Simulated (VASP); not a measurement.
# TaNbZn2 (P4/mmm) in VASP: single point with PBE

Aim: the single point of TaNbZn2 with PBE.

All numbers are computed with VASP 6.6.1; they aren't measurements. Logs are shortened: lines on timing, memory, paths and dates and some standing lists are left out, and cuts for length are marked.

## Step 1: The cell of the first run

The structure is tetragonal, space group P4/mmm (No. 123). Conventional cell: a = 4.018 Å, b = 4.018 Å, c = 3.994 Å, α = 90.00°, β = 90.00°, γ = 90.00°. Within 3.7 Å of Ta (site symmetry 4/mmm) lie 8 Zn at 2.83 Å and 4 Nb at 2.84 Å. Within 3.7 Å of Nb (site symmetry 4/mmm) lie 8 Zn at 2.83 Å and 4 Ta at 2.84 Å. Zn (site symmetry mmm) has 4 Ta at 2.83 Å and 4 Nb at 2.83 Å and 4 Zn at 2.84 Å within 3.7 Å.

## Step 2: Single point, PBE

File POSCAR:

```
TaNbZn2
1.0
    4.0182012000      0.0000000000      0.0000000000
    0.0000000000      4.0182012000      0.0000000000
    0.0000000000      0.0000000000      3.9938572000
Ta Nb Zn
1 1 2
Direct
    0.0000000000      0.0000000000      0.0000000000
    0.5000000000      0.5000000000      0.0000000000
    0.0000000000      0.5000000000      0.5000000000
    0.5000000000      0.0000000000      0.5000000000
```

File INCAR.step1:

```
PREC = Accurate ; ENCUT = 520
EDIFF = 1E-6 ; ISMEAR = 0
SIGMA = 0.1 ; LREAL = F
LASPH = T ; NELM = 100
ALGO = Fast ; ISIF = 2
LWAVE = F ; LCHARG = T
LMAXMIX = 4 ; GGA = PE
NBANDS = 32
```

File KPOINTS.step1:

```
Automatic mesh
0
Gamma
  12 12 12
```

File INCAR.step2:

```
PREC = Accurate ; ENCUT = 520
EDIFF = 1E-6 ; ISMEAR = -5
SIGMA = 0.1 ; LREAL = F
LASPH = T ; NELM = 100
ALGO = Fast ; ISIF = 2
LWAVE = F ; LCHARG = F
LMAXMIX = 4 ; GGA = PE
LORBIT = 10 ; NBANDS = 32
NEDOS = 2001 ; ICHARG = 11
```

File KPOINTS.step2:

```
Automatic mesh
0
Gamma
  18 18 18
```

Potentials or basis: VASP PAW PBE potentials, release 64 (Ta_pv, Nb_sv, Zn).

Started as:

```sh
cat potpaw_PBE.64/Ta_pv/POTCAR potpaw_PBE.64/Nb_sv/POTCAR potpaw_PBE.64/Zn/POTCAR > POTCAR
cp INCAR.step1 INCAR
cp KPOINTS.step1 KPOINTS
mpirun -np 1 vasp_std > vasp.out
cp INCAR.step2 INCAR
cp KPOINTS.step2 KPOINTS
mpirun -np 1 vasp_std > vasp.out
```

OUTCAR:

```text
PREC = Accurate
   ENCUT = 520
   EDIFF = 1E-6
   ISMEAR = -5
   LREAL = F
   LASPH = T
   NELM = 100
   ISIF = 2
   GGA = PE
   LORBIT = 10
   ICHARG = 11

 ion  position               nearest neighbor table
   1  0.000  0.000  0.000-   3 2.83   4 2.83   3 2.83   4 2.83   3 2.83   3 2.83   4 2.83   4 2.83
                             2 2.84   2 2.84   2 2.84   2 2.84
   2  0.500  0.500  0.000-   3 2.83   4 2.83   3 2.83   4 2.83   4 2.83   4 2.83   3 2.83   3 2.83
                             1 2.84   1 2.84   1 2.84   1 2.84
   3  0.000  0.500  0.500-   1 2.83   2 2.83   1 2.83   2 2.83   1 2.83   1 2.83   2 2.83   2 2.83
                             4 2.84   4 2.84   4 2.84   4 2.84
   4  0.500  0.000  0.500-   1 2.83   2 2.83   1 2.83   2 2.83   2 2.83   2 2.83   1 2.83   1 2.83
                             3 2.84   3 2.84   3 2.84   3 2.84

  LATTYP: Found a simple tetragonal cell.
 ALAT       =     4.0182012000
 C/A-ratio  =     0.9939415677

  Lattice vectors:

 A1 = (   4.0182012000,   0.0000000000,   0.0000000000)
 A2 = (   0.0000000000,   4.0182012000,   0.0000000000)
 A3 = (   0.0000000000,   0.0000000000,   3.9938572000)

Analysis of symmetry for initial positions (statically):
=====================================================================
 Subroutine PRICEL returns:
 Original cell was already a primitive cell.

 Routine SETGRP: Setting up the symmetry group for a
 simple tetragonal supercell.

 Subroutine GETGRP returns: Found 16 space group operations
 (whereof 16 operations were pure point group operations)
 out of a pool of 16 trial point group operations.

The static configuration has the point symmetry D_4h.

Analysis of symmetry for dynamics (positions and initial velocities):
=====================================================================
 Subroutine PRICEL returns:
 Original cell was already a primitive cell.

 Routine SETGRP: Setting up the symmetry group for a
 simple tetragonal supercell.

 Subroutine GETGRP returns: Found 16 space group operations
 (whereof 16 operations were pure point group operations)
 out of a pool of 16 trial point group operations.

The dynamic configuration has the point symmetry D_4h.

 Subroutine INISYM returns: Found 16 space group operations
 (whereof 16 operations are pure point group operations),
 and found     1 'primitive' translations

----------------------------------------------------------------------------------------

                                     Primitive cell

  volume of cell :      64.4846

  direct lattice vectors                    reciprocal lattice vectors
     4.018201200  0.000000000  0.000000000     0.248867578  0.000000000  0.000000000
     0.000000000  4.018201200  0.000000000     0.000000000  0.248867578  0.000000000
     0.000000000  0.000000000  3.993857200     0.000000000  0.000000000  0.250384516

  length of vectors
     4.018201200  4.018201200  3.993857200     0.248867578  0.248867578  0.250384516

  position of ions in fractional coordinates (direct lattice)
     0.000000000  0.000000000  0.000000000
     0.500000000  0.500000000  0.000000000
     0.000000000  0.500000000  0.500000000
     0.500000000  0.000000000  0.500000000

  ion indices of the primitive-cell ions
   primitive index   ion index
                 1           1
                 2           2
                 3           3
                 4           4

----------------------------------------------------------------------------------------

 KPOINTS: Automatic mesh

Automatic generation of k-mesh.
 Grid dimensions read from file:
 generate k-points for:   18   18   18

 Generating k-lattice:

  Cartesian coordinates                     Fractional coordinates (reciprocal lattice)
     0.013825977  0.000000000  0.000000000     0.055555556  0.000000000  0.000000000
     0.000000000  0.013825977  0.000000000     0.000000000  0.055555556  0.000000000
     0.000000000  0.000000000  0.013910251     0.000000000  0.000000000  0.055555556

  Length of vectors
     0.013825977  0.013825977  0.013910251

  Shift w.r.t. Gamma in fractional coordinates (k-lattice)
     0.000000000  0.000000000  0.000000000

 TETIRR: Found   8748 inequivalent tetrahedra from    34992

 Subroutine IBZKPT returns following result:
 ===========================================

 Found    550 irreducible k-points:

 Following reciprocal coordinates:
            Coordinates               Weight
  0.000000  0.000000  0.000000      1.000000
  0.055556  0.000000  0.000000      4.000000
  0.111111  0.000000  0.000000      4.000000
  0.166667  0.000000  0.000000      4.000000
  0.222222  0.000000  0.000000      4.000000
  0.277778  0.000000  0.000000      4.000000
[... 16 lines left out ...]
  0.277778  0.111111  0.000000      8.000000
  0.333333  0.111111  0.000000      8.000000
 [... further k-points ...]
   k-points           NKPTS =    550   k-points in BZ     NKDIM =    550   number of bands    NBANDS=     32
   number of dos      NEDOS =   2001   number of ions     NIONS =      4
   total plane-waves  NPLWV =  27000
   dimension x,y,z NGX =    30 NGY =   30 NGZ =   30
   dimension x,y,z NGXF=    60 NGYF=   60 NGZF=   60
   ions per type =               1   1   2
   NGX,Y,Z   is equivalent  to a cutoff of  12.41, 12.41, 12.49 a.u.
   NGXF,Y,Z  is equivalent  to a cutoff of  24.82, 24.82, 24.98 a.u.
 SYSTEM =  unknown system
   PREC   = accura    normal or accurate (medium, high low for compatibility)
   ISTART =      0    job   : 0-new  1-cont  2-samecut
   ICHARG =     11    charge: 1-file 2-atom 10-const
   ISPIN  =      1    spin polarized calculation?
   LNONCOLLINEAR =      F non collinear calculations
   LSORBIT =      F    spin-orbit coupling
   LASPH  =      T    aspherical Exc in radial PAW
   ENCUT  =  520.0 eV  38.22 Ry    6.18 a.u.   7.47  7.47  7.43*2*pi/ulx,y,z
   NELM   =    100;   NELMIN=  2; NELMDL=  0     # of ELM steps
   EDIFF  = 0.1E-05   stopping-criterion for ELM
   LREAL  =      F    real-space projection
   EDIFFG = 0.1E-04   stopping-criterion for IOM
   NSW    =      0    number of steps for IOM
   IBRION =     -1    ionic relax: 0-MD 1-quasi-New 2-CG
   NFREE  =      0    steps in history (QN), initial steepest desc. (CG)
   ISIF   =      2    stress and relaxation
   ISYM   =      2    0-nonsym 1-usesym 2-fastsym
   POTIM  = 0.5000    time-step for ionic-motion
   TEBEG  =    0.0;   TEEND  =   0.0 temperature during run
   PSTRESS=    0.0 pullay stress
   NELECT =      48.0000    total number of electrons
   NUPDOWN=      -1.0000    fix difference up-down
   EMIN   =  10.00;   EMAX   =-10.00  energy-range for DOS
   EFERMI =   0.00;   METHOD = LEGACY
   ISMEAR =    -5;   SIGMA  =   0.10  broadening in eV -4-tet -1-fermi 0-gaus
   EFERMI_NEDOS =   21; number of points for ismear=-14 and -15
   IALGO  =     68    algorithm
   IMIX   =      4    mixing-type and parameters
     AMIX     =   0.40;   BMIX     =  1.00
     AMIX_MAG =   1.60;   BMIX_MAG =  1.00
  volume/ion in A,a.u.               =      16.12       108.79
  Fermi-wavevector in a.u.,A,eV,Ry     =   1.483668  2.803725 29.950090  2.201270
  Thomas-Fermi vector in A             =   2.597301
   LORBIT       =     10    0 simple, 1 ext, 2 COOP (PROOUT), +10 PAW based schemes
   GGA     = PE    functional components
   LHFCALC =     F    Hartree Fock is set to
   AEXX    =    0.0000 exact exchange contribution
   IVDW    =     0    specifies the selected vdW correction
   LEPSILON=     F    determine dielectric tensor
   LRPA    =     F    only Hartree local field effects (RPA)
 non-spin polarized calculation
 RMM-DIIS sequential band-by-band and
 Fermi weights with tetrahedron method with Bloechl corrections
  energy-cutoff  :      520.00
  volume of cell :       64.48
 maximum number of plane-waves:      1769
 NGX is ok and might be reduce to    30

 number of electron      48.0000068 magnetization

 Free energy of the ion-electron system (eV)
  ---------------------------------------------------
  ext. energy  EPLUGINS =         0.00000000
  ---------------------------------------------------
  free energy    TOTEN  =       -24.34755456 eV

  energy without entropy =      -24.34755456  energy(sigma->0) =      -24.34755456

 E-fermi :   6.2273     XC(G=0): -12.2816

 val. band max:        6.3177928704   @ k =   0.0000   0.0000   0.0000
 cond. band min:       6.1638931940   @ k =   0.1667   0.0000   0.0556
 fundamental gap:     -0.1538996764
 Fermi energy:         6.2273113957

 k-point     1 :       0.0000    0.0000    0.0000
  band No.  band energies     occupation
      1     -48.4380      2.00000
      2     -28.2799      2.00000
      3     -28.1291      2.00000
      4     -28.1291      2.00000
      5     -24.6242      2.00000
      6     -24.4267      2.00000
[... 24 lines left out ...]
     31      12.7748      0.00000
     32      12.9995      0.00000

 k-point     2 :       0.0556    0.0000    0.0000
  band No.  band energies     occupation
      1     -48.4379      2.00000
      2     -28.2798      2.00000
      3     -28.1287      2.00000
      4     -28.1281      2.00000
      5     -24.6242      2.00000
      6     -24.4295      2.00000
[... 24 lines left out ...]
     31      12.7595      0.00000
     32      13.0765      0.00000
[... 733 lines left out ...]
     31      11.8120      0.00000
     32      12.1705      0.00000

 k-point    24 :       0.3333    0.1111    0.0000
  band No.  band energies     occupation
      1     -48.4374      2.00000
      2     -28.2772      2.00000
      3     -28.1313      2.00000
      4     -28.1037      2.00000
      5     -24.6260      2.00000
      6     -24.5009      2.00000
[... 24 lines left out ...]
     31      11.8956      0.00000
     32      12.4566      0.00000

 [... further k-points ...]

------------------------ aborting loop because EDIFF is reached ----------------------------------------

  FORCE on cell =-STRESS in cart. coord.  units (eV):
  Direction    XX          YY          ZZ          XY          YZ          ZX
  --------------------------------------------------------------------------------------
  -------------------------------------------------------------------------------------
  Total       -0.0485126     -0.0485126      0.2236529      0.0000000      0.0000000      0.0000000
  in kB       -1.2053391     -1.2053391      5.5568572      0.0000000      0.0000000      0.0000000
  external PRESSURE =       1.0487263 kB  Pullay stress =       0.0000000 kB

 VOLUME and BASIS-vectors are now :
 -----------------------------------------------------------------------------
  energy-cutoff  :      520.00
  volume of cell :       64.48
      direct lattice vectors                 reciprocal lattice vectors
     4.018201200  0.000000000  0.000000000     0.248867578  0.000000000  0.000000000
     0.000000000  4.018201200  0.000000000     0.000000000  0.248867578  0.000000000
     0.000000000  0.000000000  3.993857200     0.000000000  0.000000000  0.250384516

 POSITION                                       TOTAL-FORCE (eV/Angst)
 -----------------------------------------------------------------------------------
      0.00000      0.00000      0.00000         0.000000      0.000000      0.000000
      2.00910      2.00910      0.00000         0.000000      0.000000      0.000000
      0.00000      2.00910      1.99693         0.000000      0.000000      0.000000
      2.00910      0.00000      1.99693         0.000000      0.000000      0.000000
 -----------------------------------------------------------------------------------
    total drift:                                0.000000      0.000000     -0.000000

  FREE ENERGIE OF THE ION-ELECTRON SYSTEM (eV)
  ---------------------------------------------------
  free  energy   TOTEN  =       -24.3475545566 eV

  energy  without entropy=      -24.3475545566  energy(sigma->0) =      -24.34755456

 total charge

# of ion       s       p       d       tot
------------------------------------------
    1        0.340   6.143   2.328   8.812
    2        2.181   5.999   2.505  10.684
    3        0.626   0.595   9.694  10.915
    4        0.626   0.595   9.694  10.915
--------------------------------------------------
tot          3.773  13.332  24.222  41.327
```

Wall time 42 min (1 thread of AMD EPYC 7R13, shared host); peak memory 1.1 GiB.

What came out:

* Valence electrons inside the program's atomic spheres: Ta 8.81; Nb 10.68; Zn 10.91

Caveat: spin-orbit coupling is left out, which moves the levels of the heavy elements.
